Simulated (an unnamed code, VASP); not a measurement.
One calculation of Sb, two programs

```
CELL_PARAMETERS angstrom
2.19645 1.26812 3.83170
-2.19645 1.26812 3.83170
0.00000 -2.53624 3.83170
ATOMIC_POSITIONS crystal
Sb 0.76651 0.76651 0.76651
Sb 0.23349 0.23349 0.23349
```

Alike in both runs: task single point; functional PBE0; k mesh 4 × 4 × 4; occupations fermi-dirac, width 0.05 eV; no spin polarisation.

|  | VASP | unnamed code |
| --- | --- | --- |
| version | VASP 6.6.1 | unnamed code |
| potentials or method | VASP PAW PBE potentials, release 64 (Sb_d_GW) | unnamed-code PAW |
| plane-wave cutoff (eV) | 400 | 420 |
| valence electrons in the cell | 30 | 30 |

```csv
,VASP,unnamed code,unnamed code less VASP
gap on the k mesh at the Fermi level (eV),0.97,0.87,-0.096
least direct gap on the mesh (eV),1.01,0.93,-0.081
rms of the force components (eV/Å),0.378,0.392,+0.0144
```

Atom by atom the forces differ by 0.014 eV/Å (rms over components). The functional is the same, so the differences come from potentials, cutoffs and numerics.

The k mesh is coarse, so the values compare programs but aren't converged. Neither program's run includes spin-orbit coupling.

Time and hardware:

|  | VASP | unnamed code |
| --- | --- | --- |
| wall time | not given | 13 s |
| run on | 1 core | 2 threads |
| processor | Intel Xeon Platinum 8488C (Sapphire Rapids) | AMD EPYC 7R13 (Zen 3) |
| GPUs | none | 1 NVIDIA H100 GPU |
| launch command | `mpirun -np 1 vasp_std > vasp.out` | not recorded |

Each time is that of a single run on a host shared with other jobs, which can slow it. A time includes anything else that the run computed. The unnamed code was a development build.
